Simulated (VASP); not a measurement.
# EuNi2 (P6/mmm) in VASP: single point with PBEsol

Aim: the single point of EuNi2 with PBEsol.

Program: VASP 6.6.1. These are calculated values, not measurements. Logs are shortened: lines on timing, memory, paths and dates and some standing lists are left out, and cuts for length are marked.

### Step 1. The cell of the first run

The structure is hexagonal, space group P6/mmm (No. 191). The conventional cell has a = 3.903 Å, b = 3.903 Å, c = 3.939 Å, α = 90.00°, β = 90.00°, γ = 120.00°. Eu (site symmetry 6/mmm) has 12 Ni at 2.99 Å within 3.9 Å. Within 3.0 Å of Ni (site symmetry -6m2) lie 3 Ni at 2.25 Å and 6 Eu at 2.99 Å.

### Step 2. Single point, PBEsol, collinear spin, ferromagnetic start (volume scaled by 0.980)

INCAR

```
ALGO     = Normal         # electronic algorithm
EDIFF    = 1E-6           # SCF threshold, eV
ENCUT    = 520            # plane-wave cutoff, eV
GGA      = PS             # functional
ISIF     = 2              # what is computed and relaxed
ISMEAR   = 0              # smearing method
ISPIN    = 2              # spin polarisation
LASPH    = T              # aspherical terms in the spheres
LCHARG   = T              # write CHGCAR
LELF     = T              # ELF
LMAXMIX  = 6              # l up to which the mixer works
LORBIT   = 11             # projections on sites
LREAL    = F              # projectors in reciprocal space
LVHAR    = T            
LWAVE    = F              # write WAVECAR
MAGMOM   = 7.23 0.05 0.05 # initial moments
NBANDS   = 30             # bands
NELM     = 150            # most SCF steps
PREC     = Accurate       # precision mode
SIGMA    = 0.05           # smearing width, eV
```

KPOINTS

```
k-points
0
Gamma
  10 10 8
```

POSCAR

```
EuNi2
1.0
    3.9027046229      0.0000000000      0.0000000000
   -1.9513523115      3.3798413469      0.0000000000
    0.0000000000      0.0000000000      3.9390156960
Eu Ni
1 2
Direct
    0.0000000000      0.0000000000      0.0000000000
    0.3333333333      0.6666666667      0.5000000000
    0.6666666667      0.3333333333      0.5000000000
```

Potentials or basis: VASP PAW PBE potentials, release 64 (Eu, Ni).

Started as:

```
$ cat potpaw_PBE.64/Eu/POTCAR potpaw_PBE.64/Ni/POTCAR > POTCAR
$ mpirun -np 1 vasp_std > vasp.out
```

OUTCAR:

```text
EDIFF = 1E-6
   ENCUT = 520
   GGA = PS
   ISIF = 2
   ISMEAR = 0
   ISPIN = 2
   LASPH = T
   LORBIT = 11
   LREAL = F
   NELM = 150
   PREC = Accurate

 ion  position               nearest neighbor table
   1  0.000  0.000  0.000-   2 2.99   3 2.99   2 2.99   3 2.99   3 2.99   3 2.99   2 2.99   2 2.99
                             3 2.99   3 2.99   2 2.99   2 2.99
   2  0.333  0.667  0.500-   3 2.25   3 2.25   3 2.25   1 2.99   1 2.99   1 2.99   1 2.99   1 2.99
                             1 2.99
   3  0.667  0.333  0.500-   2 2.25   2 2.25   2 2.25   1 2.99   1 2.99   1 2.99   1 2.99   1 2.99
                             1 2.99

  LATTYP: Found a hexagonal cell.
 ALAT       =     3.9027046229
 C/A-ratio  =     1.0093040792

  Lattice vectors:

 A1 = (   3.9027046229,   0.0000000000,   0.0000000000)
 A2 = (  -1.9513523115,   3.3798413469,   0.0000000000)
 A3 = (   0.0000000000,   0.0000000000,   3.9390156960)

Analysis of symmetry for initial positions (statically):
=====================================================================
 Subroutine PRICEL returns:
 Original cell was already a primitive cell.

 Routine SETGRP: Setting up the symmetry group for a
 hexagonal supercell.

 Subroutine GETGRP returns: Found 24 space group operations
 (whereof 24 operations were pure point group operations)
 out of a pool of 24 trial point group operations.

The static configuration has the point symmetry D_6h.

Analysis of symmetry for dynamics (positions and initial velocities):
=====================================================================
 Subroutine PRICEL returns:
 Original cell was already a primitive cell.

 Routine SETGRP: Setting up the symmetry group for a
 hexagonal supercell.

 Subroutine GETGRP returns: Found 24 space group operations
 (whereof 24 operations were pure point group operations)
 out of a pool of 24 trial point group operations.

The dynamic configuration has the point symmetry D_6h.

Analysis of structural, dynamic, and magnetic symmetry:
=====================================================================
 Subroutine PRICEL returns:
 Original cell was already a primitive cell.

 Routine SETGRP: Setting up the symmetry group for a
 hexagonal supercell.

 Subroutine GETGRP returns: Found 24 space group operations
 (whereof 24 operations were pure point group operations)
 out of a pool of 24 trial point group operations.

The overall configuration has the point symmetry D_6h.

 Subroutine INISYM returns: Found 24 space group operations
 (whereof 24 operations are pure point group operations),
[... 125 lines left out ...]
   AEXX    =    0.0000 exact exchange contribution
   IVDW    =     0    specifies the selected vdW correction
   LEPSILON=     F    determine dielectric tensor
   LRPA    =     F    only Hartree local field effects (RPA)
 spin polarized calculation
 Gauss-broadening in eV      SIGMA  =   0.05
  energy-cutoff  :      520.00
  volume of cell :       51.96
 maximum number of plane-waves:      1420
 NGX is ok and might be reduce to    30
   NGX = 15   NGY = 15   NGZ = 15

 number of electron      36.9999998 magnetization       6.8259396

 Free energy of the ion-electron system (eV)
  ---------------------------------------------------
  ext. energy  EPLUGINS =         0.00000000
  ---------------------------------------------------
  free energy    TOTEN  =       -24.40439587 eV

  energy without entropy =      -24.39327136  energy(sigma->0) =      -24.39883362

 E-fermi :   5.4133     XC(G=0): -11.7058

 val. band max:        5.4126683826   @ k =   0.4000   0.0000   0.1250
 cond. band min:       5.4141246026   @ k =   0.3000   0.3000   0.0000
 fundamental gap:      0.0014562200
 Fermi energy:         5.4133471767

 spin component 1

 k-point     1 :       0.0000    0.0000    0.0000
  band No.  band energies     occupation
      1     -35.4469      1.00000
      2     -14.0753      1.00000
      3     -14.0204      1.00000
      4     -14.0204      1.00000
      5      -1.2561      1.00000
      6       2.1906      1.00000
[... 781 lines left out ...]
     29      11.9954      0.00000
     30      13.8888      0.00000

 [... further k-points ...]

 spin component 2

 k-point     1 :       0.0000    0.0000    0.0000
  band No.  band energies     occupation
      1     -32.4908      1.00000
      2     -11.9353      1.00000
      3     -11.8418      1.00000
      4     -11.8418      1.00000
      5      -0.9706      1.00000
      6       2.3415      1.00000
[... 781 lines left out ...]
     29      12.9818      0.00000
     30      14.5416      0.00000

 [... further k-points ...]

------------------------ aborting loop because EDIFF is reached ----------------------------------------

  FORCE on cell =-STRESS in cart. coord.  units (eV):
  Direction    XX          YY          ZZ          XY          YZ          ZX
  --------------------------------------------------------------------------------------
  -------------------------------------------------------------------------------------
  Total        0.6244942      0.6244942      0.5421469     -0.0000000      0.0000000      0.0000000
  in kB       19.2570285     19.2570285     16.7177495     -0.0000000      0.0000000      0.0000000
  external PRESSURE =      18.4106022 kB  Pullay stress =       0.0000000 kB

 VOLUME and BASIS-vectors are now :
 -----------------------------------------------------------------------------
  energy-cutoff  :      520.00
  volume of cell :       51.96
      direct lattice vectors                 reciprocal lattice vectors
     3.902704623  0.000000000  0.000000000     0.256232561  0.147935938  0.000000000
    -1.951352311  3.379841347  0.000000000     0.000000000  0.295871876  0.000000000
     0.000000000  0.000000000  3.939015696     0.000000000  0.000000000  0.253870529

 POSITION                                       TOTAL-FORCE (eV/Angst)
 -----------------------------------------------------------------------------------
      0.00000      0.00000      0.00000         0.000000      0.000000      0.000000
     -0.00000      2.25323      1.96951        -0.000000      0.000000      0.000000
      1.95135      1.12661      1.96951         0.000000     -0.000000      0.000000
 -----------------------------------------------------------------------------------
    total drift:                                0.000000     -0.000000      0.000000

  FREE ENERGIE OF THE ION-ELECTRON SYSTEM (eV)
  ---------------------------------------------------
  free  energy   TOTEN  =       -24.4043958730 eV

  energy  without entropy=      -24.3932713618  energy(sigma->0) =      -24.39883362

 total charge

# of ion       s       p       d       f       tot
--------------------------------------------------
    1        2.066   5.703   0.466   6.471  14.706
    2        0.608   0.376   8.389   0.000   9.373
    3        0.608   0.376   8.389   0.000   9.373
--------------------------------------------------
tot          3.283   6.454  17.244   6.471  33.452

 magnetization (x)

# of ion       s       p       d       f       tot
--------------------------------------------------
    1       -0.002  -0.083   0.095   6.417   6.426
    2       -0.005   0.023  -0.009   0.000   0.009
    3       -0.005   0.023  -0.009   0.000   0.009
--------------------------------------------------
tot         -0.013  -0.037   0.077   6.417   6.444
```

stdout:

```text
POSCAR found type information on POSCAR EuNi
 POSCAR found :  2 types and       3 ions
 scaLAPACK will be used
 -----------------------------------------------------------------------------
|                                                                             |
|                                                                             |
|     You enforced a specific xc type in the INCAR file but a different       |
|     I HOPE YOU KNOW WHAT YOU ARE DOING!                                     |
|                                                                             |
 -----------------------------------------------------------------------------

 LDA part: xc-table for (Slater+PW92), standard interpolation
 POSCAR, INCAR and KPOINTS ok, starting setup
 FFT: planning ... GRIDC
 FFT: planning ... GRID_SOFT
 FFT: planning ... GRID
 WAVECAR not read
 entering main loop
```

It took 8.4 min on 1 thread of Intel Xeon Platinum 8259CL at 2.50GHz (Skylake/Cascade Lake), shared host; peak memory 0.33 GiB.

What came out:

- Free energy: -24.4044 eV
- Pressure: 1.8 GPa
- Net moment: 6.83 μB per cell
- Site moments: Eu +6.43; Ni +0.01 μB
- Valence electrons inside the program's atomic spheres: Eu 14.71; Ni 9.37

Levels at points of the mesh, in eV from the Fermi level:
Spin up:
| k point | band 20 | band 21 | band 22 | band 23 | band 24 | band 25 |
| --- | --- | --- | --- | --- | --- | --- |
| (0.00, 0.00, 0.00) | -0.03 | -0.03 | 0.00 | 1.78 | 1.78 | 1.90 |
| (0.50, 0.00, 0.00) | -0.11 | -0.09 | 0.01 | 0.35 | 2.05 | 2.28 |
| (0.00, 0.00, 0.50) | -0.10 | -0.09 | -0.06 | -0.06 | 3.69 | 3.69 |
| (0.50, 0.00, 0.50) | -0.08 | -0.05 | -0.03 | 0.27 | 0.40 | 0.70 |
Spin down:
| k point | band 11 | band 12 | band 13 | band 14 | band 15 | band 16 | band 17 | band 18 | band 19 | band 20 |
| --- | --- | --- | --- | --- | --- | --- | --- | --- | --- | --- |
| (0.00, 0.00, 0.00) | -2.02 | -2.02 | -1.04 | -0.99 | -0.99 | 2.42 | 2.42 | 2.44 | 3.30 | 4.09 |
| (0.50, 0.00, 0.00) | -1.80 | -1.71 | -1.53 | -0.61 | -0.58 | 0.31 | 2.53 | 2.79 | 3.06 | 4.13 |
| (0.00, 0.00, 0.50) | -2.10 | -2.10 | -1.45 | -0.75 | -0.75 | -0.68 | 3.89 | 3.96 | 3.96 | 4.28 |
| (0.50, 0.00, 0.50) | -1.31 | -1.11 | -0.64 | -0.59 | -0.14 | 0.02 | 0.74 | 1.16 | 2.45 | 4.28 |

Caveat: the PAW data sets were made with another functional, which shifts forces and pressure a little; spin-orbit coupling is left out, which moves the levels of the heavy elements; without U or exact exchange the f levels are misplaced, which can close gaps and shift moments and volumes.
